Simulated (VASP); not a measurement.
Here is a VASP 6.6.1 calculation.

The input INCAR:

```
SYSTEM = Na
PREC     = Accurate       ! precision mode
ENCUT    = 500            ! plane-wave cutoff, eV
EDIFF    = 1E-6           ! SCF threshold, eV
ISMEAR   = 0              ! smearing method
SIGMA    = 0.1            ! smearing width, eV
LREAL    = .FALSE.        ! projectors in reciprocal space
LASPH    = .TRUE.         ! aspherical terms in the spheres
NELM     = 120            ! most SCF steps
ALGO     = Normal         ! electronic algorithm
ISIF     = 2              ! what is computed and relaxed
LWAVE    = .FALSE.        ! write WAVECAR
LCHARG   = .TRUE.         ! write CHGCAR
LELF     = .TRUE.         ! ELF
LVHAR    = .TRUE.       
NBANDS   = 10             ! bands
GGA_COMPAT= .FALSE.
```

File KPOINTS:

```
regular mesh
0
G
  22 22 22
  0 0 0
```

The input POSCAR:

```
Na
1.0
    0.0000000000      1.5168942263      1.5168942263
    1.5168942263      0.0000000000      1.5168942263
    1.5168942263      1.5168942263      0.0000000000
Na
1
Direct
    0.0000000000      0.0000000000      0.0000000000
```

Potentials or basis: VASP PAW LDA potentials, release 64 (Na_pv).

Launch:

```bash
$ cat potpaw_LDA.64/Na_pv/POTCAR > POTCAR
$ mpirun -np 1 vasp_std > vasp.out
```

Q: Predict the pressure.

A: 301.8 GPa.

Q: What does it give for the band gap on the k mesh?

A: Zero (an odd number of electrons rules out a gap without spin polarisation).

Caveat: the cell stands under pressure.

Run time: the LDA single point behind this took 17 s (wall time) on one MPI rank of Intel Xeon (Emerald Rapids). The host was shared, so the time is rough.
